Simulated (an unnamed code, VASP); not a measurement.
One calculation of Y, two programs

```
CELL_PARAMETERS angstrom
-0.53853 2.24699 2.24699
2.24699 -0.53853 2.24699
2.24699 2.24699 -0.53853
ATOMIC_POSITIONS crystal
Y 0.00000 0.00000 0.00000
```

Alike in both runs: task single point; functional LDA; k mesh 18 × 18 × 18; occupations gaussian, width 0.15 eV; no spin polarisation.

|  | VASP | unnamed code |
| --- | --- | --- |
| version | VASP 6.6.1 | unnamed code |
| potentials or method | VASP PAW LDA potentials, release 64 (Y_sv) | scalar-relativistic, plane waves, PAW |
| plane-wave cutoff (eV) | 520 | 420 |
| valence electrons in the cell | 11 | 11 |

VASP gave:

| Quantity | Value |
| --- | --- |
| gap on the k mesh at the Fermi level (eV) | none |
| pressure (GPa) | -0.1 |
| traceless stress, the component that is largest in VASP (GPa) | 5.11 |

Q: What did the unnamed code give for the same quantities?

A: gap on the k mesh at the Fermi level (eV): none; pressure (GPa): 0.0; traceless stress, the component that is largest in VASP (GPa): 5.13.

LDA's correlation is that of Perdew and Zunger in VASP and of Perdew and Wang (1992) in the unnamed code. A gap of «none» marks a metal or a gap that the smearing closes.
